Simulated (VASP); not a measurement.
TaN, 2 atoms in the cell. Symmetry: P-6m2, No. 187, hexagonal system. The conventional cell has a = 2.930 Å, b = 2.930 Å, c = 2.880 Å, α = 90.00°, β = 90.00°, γ = 120.00°. Ta (site symmetry -6m2) has 6 N at 2.22 Å and 8 Ta at 2.88 to 2.93 Å within 3.0 Å. Within 3.0 Å of N (site symmetry -6m2) lie 6 Ta at 2.22 Å and 8 N at 2.88 to 2.93 Å. 

```yaml
Program: VASP 6.6.1
Task: single point
Functional: r2SCAN
Dispersion: rVV10
Potentials_or_basis: VASP PAW PBE potentials, release 64 (Ta_pv, N)
Cutoff: 660 eV
k_mesh: 18 × 18 × 14
Occupations: gaussian, width 0.1 eV
Spin: no spin polarisation
Dipole_correction: no
Further_INCAR_settings: ALGO = Normal; EDIFF = 1e-06; NBANDS = 15
```

Potentials or basis: VASP PAW PBE potentials, release 64 (Ta_pv, N).

Launch:

```sh
$ cat potpaw_PBE.64/Ta_pv/POTCAR potpaw_PBE.64/N/POTCAR > POTCAR
$ cp INCAR.step1 INCAR
$ mpirun -np 1 vasp_std > vasp.out
$ cp INCAR.step2 INCAR
$ mpirun -np 1 vasp_std > vasp.out
```

Hardware: 1 thread of Intel Xeon 8481C, with other jobs on the host.

Problem. How long does it take, and how much memory?

Solution. It took 3.9 min on 1 thread of Intel Xeon 8481C, with other jobs on the host, peak memory 0.36 GiB. Counts: k points 296.
